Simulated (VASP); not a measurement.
# NdPbI4 (P4/mmm) in VASP: relaxation of cell and atoms with PBE

Aim: the relaxation of cell and atoms of NdPbI4 with PBE.

Everything below comes from runs of VASP 6.6.1. Logs are shortened: lines on timing, memory, paths and dates and some standing lists are left out, and cuts for length are marked.

## 1. The cell of the first run

It takes space group P4/mmm (No. 123, tetragonal). The conventional cell has a = 5.491 Å, b = 5.491 Å, c = 7.997 Å, α = 90.00°, β = 90.00°, γ = 90.00°. Within 4.4 Å of Nd (site symmetry 4/mmm) lie 8 I at 3.34 Å. Pb (site symmetry 4/mmm) has 8 I at 3.45 Å within 4.5 Å. Within 4.4 Å of I (site symmetry 2mm) lie 2 Nd at 3.34 Å and 2 Pb at 3.45 Å and 6 I at 3.80 to 4.19 Å.

The cell was generated, and may not be a known phase.

## 2. Relaxation of cell and atoms, PBE

Input file INCAR:

```
PREC     = Accurate       # precision mode
ENCUT    = 500            # plane-wave cutoff, eV
EDIFF    = 1E-7           # SCF threshold, eV
ISMEAR   = 0              # smearing method
SIGMA    = 0.1            # smearing width, eV
LREAL    = False          # projectors in reciprocal space
LASPH    = True           # aspherical terms in the spheres
NELM     = 200            # most SCF steps
ALGO     = Normal         # electronic algorithm
ISIF     = 3              # what is computed and relaxed
LWAVE    = False          # write WAVECAR
LCHARG   = False          # write CHGCAR
GGA      = PE             # functional
IBRION   = 2              # ionic algorithm
NSW      = 100            # ionic steps
EDIFFG   = -0.01          # ionic threshold
GGA_COMPAT= False        
NELMIN   = 4            
LMAXMIX  = 6              # l up to which the mixer works
```

Input file KPOINTS:

```
Automatic mesh
0
Gamma
  8 8 6
```

Input file POSCAR:

```
NdPbI4
1.0
    5.4911613689      0.0000000000      0.0000000000
    0.0000000000      5.4911613689      0.0000000000
    0.0000000000      0.0000000000      7.9968524743
Nd Pb I
1 1 4
Direct
    0.5000000000      0.5000000000      0.5000000000
    0.0000000000      0.0000000000      0.0000000000
    0.5000000000      0.0000000000      0.7378411101
    0.0000000000      0.5000000000      0.2621588899
    0.5000000000      0.0000000000      0.2621588899
    0.0000000000      0.5000000000      0.7378411101
```

Potentials or basis: VASP PAW PBE potentials, release 64 (Nd_3, Pb_d, I), 4f in core.

Started as:

```sh
cat potpaw_PBE.64/Nd_3/POTCAR potpaw_PBE.64/Pb_d/POTCAR potpaw_PBE.64/I/POTCAR > POTCAR
mpirun -np 1 vasp_std > vasp.out
```

OUTCAR:

```text
PREC = Accurate
   ENCUT = 500
   EDIFF = 1E-7
   ISMEAR = 0
   LREAL = False
   LASPH = True
   NELM = 200
   ISIF = 3
   GGA = PE
   IBRION = 2
   NSW = 100
   EDIFFG = -0.01
   NELMIN = 4

 ion  position               nearest neighbor table
   1  0.500  0.500  0.500-   3 3.34   4 3.34   5 3.34   6 3.34   3 3.34   5 3.34   4 3.34   6 3.34

   2  0.000  0.000  0.000-   3 3.45   4 3.45   5 3.45   6 3.45   4 3.45   6 3.45   3 3.45   5 3.45

   3  0.500  0.000  0.738-   1 3.34   1 3.34   2 3.45   2 3.45
   4  0.000  0.500  0.262-   1 3.34   1 3.34   2 3.45   2 3.45
   5  0.500  0.000  0.262-   1 3.34   1 3.34   2 3.45   2 3.45
   6  0.000  0.500  0.738-   1 3.34   1 3.34   2 3.45   2 3.45

  LATTYP: Found a simple tetragonal cell.
 ALAT       =     5.4911613689
 C/A-ratio  =     1.4563135077

  Lattice vectors:

 A1 = (   5.4911613689,   0.0000000000,   0.0000000000)
 A2 = (   0.0000000000,   5.4911613689,   0.0000000000)
 A3 = (   0.0000000000,   0.0000000000,   7.9968524743)

Analysis of symmetry for initial positions (statically):
=====================================================================
 Subroutine PRICEL returns:
 Original cell was already a primitive cell.

 Routine SETGRP: Setting up the symmetry group for a
 simple tetragonal supercell.

 Subroutine GETGRP returns: Found 16 space group operations
 (whereof 16 operations were pure point group operations)
 out of a pool of 16 trial point group operations.

The static configuration has the point symmetry D_4h.

Analysis of symmetry for dynamics (positions and initial velocities):
=====================================================================
 Subroutine PRICEL returns:
 Original cell was already a primitive cell.

 Routine SETGRP: Setting up the symmetry group for a
 simple tetragonal supercell.

 Subroutine GETGRP returns: Found 16 space group operations
 (whereof 16 operations were pure point group operations)
 out of a pool of 16 trial point group operations.

The dynamic configuration has the point symmetry D_4h.

 Subroutine INISYM returns: Found 16 space group operations
 (whereof 16 operations are pure point group operations),
 and found     1 'primitive' translations

----------------------------------------------------------------------------------------

                                     Primitive cell

  volume of cell :     241.1279

  direct lattice vectors                    reciprocal lattice vectors
     5.491161369  0.000000000  0.000000000     0.182110838  0.000000000  0.000000000
     0.000000000  5.491161369  0.000000000     0.000000000  0.182110838  0.000000000
     0.000000000  0.000000000  7.996852474     0.000000000  0.000000000  0.125049199

  length of vectors
     5.491161369  5.491161369  7.996852474     0.182110838  0.182110838  0.125049199

  position of ions in fractional coordinates (direct lattice)
     0.500000000  0.500000000  0.500000000
     0.000000000  0.000000000  0.000000000
     0.500000000  0.000000000  0.737841110
     0.000000000  0.500000000  0.262158890
     0.500000000  0.000000000  0.262158890
     0.000000000  0.500000000  0.737841110

  ion indices of the primitive-cell ions
   primitive index   ion index
                 1           1
                 2           2
                 3           3
                 4           4
                 5           5
                 6           6

----------------------------------------------------------------------------------------

 KPOINTS: Automatic mesh

Automatic generation of k-mesh.
 Grid dimensions read from file:
 generate k-points for:    8    8    6

 Generating k-lattice:

  Cartesian coordinates                     Fractional coordinates (reciprocal lattice)
     0.022763855  0.000000000  0.000000000     0.125000000  0.000000000  0.000000000
     0.000000000  0.022763855  0.000000000     0.000000000  0.125000000  0.000000000
     0.000000000  0.000000000  0.020841533     0.000000000  0.000000000  0.166666667

  Length of vectors
     0.022763855  0.022763855  0.020841533

  Shift w.r.t. Gamma in fractional coordinates (k-lattice)
     0.000000000  0.000000000  0.000000000

 Subroutine IBZKPT returns following result:
 ===========================================

 Found     60 irreducible k-points:

 Following reciprocal coordinates:
            Coordinates               Weight
  0.000000  0.000000  0.000000      1.000000
  0.125000  0.000000  0.000000      4.000000
  0.250000  0.000000  0.000000      4.000000
  0.375000  0.000000  0.000000      4.000000
  0.500000  0.000000  0.000000      2.000000
  0.125000  0.125000  0.000000      4.000000
[... 16 lines left out ...]
  0.375000  0.125000  0.166667     16.000000
  0.500000  0.125000  0.166667      8.000000
 [... further k-points ...]
   k-points           NKPTS =     60   k-points in BZ     NKDIM =     60   number of bands    NBANDS=     31
   number of dos      NEDOS =    301   number of ions     NIONS =      6
   total plane-waves  NPLWV =  96000
   dimension x,y,z NGX =    40 NGY =   40 NGZ =   60
   dimension x,y,z NGXF=    80 NGYF=   80 NGZF=  120
   ions per type =               1   1   4
   NGX,Y,Z   is equivalent  to a cutoff of  12.11, 12.11, 12.47 a.u.
   NGXF,Y,Z  is equivalent  to a cutoff of  24.22, 24.22, 24.95 a.u.
 SYSTEM =  unknown system
   PREC   = accura    normal or accurate (medium, high low for compatibility)
   ISTART =      0    job   : 0-new  1-cont  2-samecut
   ICHARG =      2    charge: 1-file 2-atom 10-const
   ISPIN  =      1    spin polarized calculation?
   LNONCOLLINEAR =      F non collinear calculations
   LSORBIT =      F    spin-orbit coupling
   LASPH  =      T    aspherical Exc in radial PAW
   ENCUT  =  500.0 eV  36.75 Ry    6.06 a.u.  10.01 10.01 14.58*2*pi/ulx,y,z
   NELM   =    200;   NELMIN=  4; NELMDL= -5     # of ELM steps
   EDIFF  = 0.1E-06   stopping-criterion for ELM
   LREAL  =      F    real-space projection
   EDIFFG = -.1E-01   stopping-criterion for IOM
   NSW    =    100    number of steps for IOM
   IBRION =      2    ionic relax: 0-MD 1-quasi-New 2-CG
   NFREE  =      1    steps in history (QN), initial steepest desc. (CG)
   ISIF   =      3    stress and relaxation
   ISYM   =      2    0-nonsym 1-usesym 2-fastsym
   POTIM  = 0.5000    time-step for ionic-motion
   TEBEG  =    0.0;   TEEND  =   0.0 temperature during run
   PSTRESS=    0.0 pullay stress
   NELECT =      53.0000    total number of electrons
   NUPDOWN=      -1.0000    fix difference up-down
   EMIN   =  10.00;   EMAX   =-10.00  energy-range for DOS
   EFERMI =   0.00;   METHOD = LEGACY
   ISMEAR =     0;   SIGMA  =   0.10  broadening in eV -4-tet -1-fermi 0-gaus
   EFERMI_NEDOS =   21; number of points for ismear=-14 and -15
   IALGO  =     38    algorithm
   IMIX   =      4    mixing-type and parameters
     AMIX     =   0.40;   BMIX     =  1.00
     AMIX_MAG =   1.60;   BMIX_MAG =  1.00
  volume/ion in A,a.u.               =      40.19       271.20
  Fermi-wavevector in a.u.,A,eV,Ry     =   0.987986  1.867024 13.280879  0.976117
  Thomas-Fermi vector in A             =   2.119480
   LORBIT       =      0    0 simple, 1 ext, 2 COOP (PROOUT), +10 PAW based schemes
   GGA     = PE    functional components
   LHFCALC =     F    Hartree Fock is set to
   AEXX    =    0.0000 exact exchange contribution
   IVDW    =     0    specifies the selected vdW correction
   LEPSILON=     F    determine dielectric tensor
   LRPA    =     F    only Hartree local field effects (RPA)
 conjugate gradient relaxation of ions
 non-spin polarized calculation
 Gauss-broadening in eV      SIGMA  =   0.10
  energy-cutoff  :      500.00
  volume of cell :      241.13
 maximum number of plane-waves:      6160
   NGX = 21   NGY = 21   NGZ = 29

--------------------------------------- Ionic step        1  -------------------------------------------

 number of electron      52.9999987 magnetization

 Free energy of the ion-electron system (eV)
  ---------------------------------------------------
  ext. energy  EPLUGINS =         0.00000000
  ---------------------------------------------------
  free energy    TOTEN  =       -19.52006737 eV

  energy without entropy =      -19.49263834  energy(sigma->0) =      -19.50635285

------------------------ aborting loop because EDIFF is reached ----------------------------------------

  FORCE on cell =-STRESS in cart. coord.  units (eV):
  Direction    XX          YY          ZZ          XY          YZ          ZX
  --------------------------------------------------------------------------------------
  -------------------------------------------------------------------------------------
  Total        0.1553277      0.1553277      0.0579375      0.0000000      0.0000000      0.0000000
  in kB        1.0320766      1.0320766      0.3849666      0.0000000      0.0000000      0.0000000
  external PRESSURE =       0.8163733 kB  Pullay stress =       0.0000000 kB
[... 145 lines left out ...]
  energy  without entropy=      -19.4928764274  energy(sigma->0) =      -19.50672392

--------------------------------------- Ionic step        5  -------------------------------------------

 number of electron      52.9999988 magnetization

 Free energy of the ion-electron system (eV)
  ---------------------------------------------------
  ext. energy  EPLUGINS =         0.00000000
  ---------------------------------------------------
  free energy    TOTEN  =       -19.52072301 eV

  energy without entropy =      -19.49303631  energy(sigma->0) =      -19.50687966

 E-fermi :   5.1582     XC(G=0):  -8.3410

 val. band max:        5.1495108446   @ k =   0.3750   0.3750   0.3333
 cond. band min:       5.1645069390   @ k =   0.5000   0.2500   0.5000
 fundamental gap:      0.0149960943
 Fermi energy:         5.1581948691

 k-point     1 :       0.0000    0.0000    0.0000
  band No.  band energies     occupation
      1     -34.8572      2.00000
      2     -15.9706      2.00000
      3     -15.8999      2.00000
      4     -15.8999      2.00000
      5     -13.2205      2.00000
      6     -13.2098      2.00000
[... 805 lines left out ...]
     30       6.2603      0.00000
     31       6.6869      0.00000

 [... further k-points ...]

------------------------ aborting loop because EDIFF is reached ----------------------------------------

  FORCE on cell =-STRESS in cart. coord.  units (eV):
  Direction    XX          YY          ZZ          XY          YZ          ZX
  --------------------------------------------------------------------------------------
  -------------------------------------------------------------------------------------
  Total       -0.0191935     -0.0191935      0.0323810      0.0000000      0.0000000      0.0000000
  in kB       -0.1272908     -0.1272908      0.2147504      0.0000000      0.0000000      0.0000000
  external PRESSURE =      -0.0132771 kB  Pullay stress =       0.0000000 kB
[... 21 lines left out ...]
  FREE ENERGIE OF THE ION-ELECTRON SYSTEM (eV)
  ---------------------------------------------------
  free  energy   TOTEN  =       -19.5207230079 eV

  energy  without entropy=      -19.4930363053  energy(sigma->0) =      -19.50687966

 reached required accuracy - stopping structural energy minimisation
```

Run time: 15 min. Hardware: 1 thread of Intel Xeon 6975P-C (Granite Rapids), shared host; peak memory 0.62 GiB.

Results:

- Free energy: -19.5207 eV
- Relaxed volume: 40.26 Å³/atom
- Relaxed cell: a = 5.502 Å, b = 5.502 Å, c = 7.982 Å, α = 90.00°, β = 90.00°, γ = 90.00°
- Space group after relaxing (to 0.1 Å): P4/mmm (No. 123)
- Energy gained by relaxing: 0.1 meV/atom
- Ionic steps: 5
- Pressure after relaxing: 0.0 GPa
- Band gap on the k mesh: zero (an odd number of electrons rules out a gap without spin polarisation)

Step by step:
```csv
step,energy change (eV),largest force (eV/Å),pressure (GPa),volume (Å³)
1,0.0000,0.0310,0.08,241.13
2,-0.0004,0.0216,-0.01,241.84
3,-0.0004,0.0190,-0.03,242.04
4,-0.0005,0.0148,-0.03,241.93
5,-0.0007,0.0017,0.00,241.58
```

Final structure:
```
CELL_PARAMETERS angstrom
5.50152 0.00000 0.00000
0.00000 5.50152 0.00000
0.00000 0.00000 7.98182
ATOMIC_POSITIONS crystal
Nd 0.50000 0.50000 0.50000
Pb 0.00000 0.00000 0.00000
I 0.50000 0.00000 0.73878
I 0.00000 0.50000 0.26122
I 0.50000 0.00000 0.26122
I 0.00000 0.50000 0.73878
```

Caveat: spin-orbit coupling is left out, which moves the levels of the heavy elements; the 4f electrons are frozen in the core, so they carry no moment and show no levels; an odd number of electrons without spin polarisation forces a metal; a magnetic or distorted state may lie lower; the run has no spin polarisation. Spin polarisation is off, so any magnetic state and its effect on volume and gap are missing.
